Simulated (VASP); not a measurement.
A run of VASP 6.6.1 is set up as follows.

File INCAR:

```
PREC = Accurate ; ENCUT = 520
EDIFF = 1E-6 ; ISMEAR = 0
SIGMA = 0.05 ; LREAL = F
LASPH = T ; NELM = 150
ALGO = Normal ; ISIF = 2
LWAVE = F ; LCHARG = F
ISPIN = 2 ; MAGMOM = 7 0 0 0
LORBIT = 11 ; LMAXMIX = 6
GGA = PE ; NBANDS = 36
```

Contents of KPOINTS:

```
regular mesh
0
Gamma
  8 8 8
```

The input POSCAR:

```
CmPd3
1.0
    4.1469983617      0.0000000000      0.0000000000
    0.0000000000      4.1469983617      0.0000000000
    0.0000000000      0.0000000000      4.1469983617
Cm Pd
1 3
Direct
    0.0000000000      0.0000000000      0.0000000000
    0.0000000000      0.5000000000      0.5000000000
    0.5000000000      0.5000000000      0.0000000000
    0.5000000000      0.0000000000      0.5000000000
```

Potentials or basis: VASP PAW PBE potentials, release 64 (Cm, Pd).

Run with:

```console
$ cat potpaw_PBE.64/Cm/POTCAR potpaw_PBE.64/Pd/POTCAR > POTCAR
$ mpirun -np 1 vasp_std > vasp.out
```

Q: What does it give for the pressure?

A: -0.5 GPa.

Q: Predict the net moment.

A: -1.03 μB per cell.

Q: Estimate the site moments.

A: Cm -1.17; Pd +0.06 μB.

Caveat: the magnetic or orbital state may not be the lowest.

The PBE single point behind this (4 atoms in its input) took 2.4 min on one MPI rank of AMD EPYC 9R45 (Zen 5). The host was shared with other jobs.
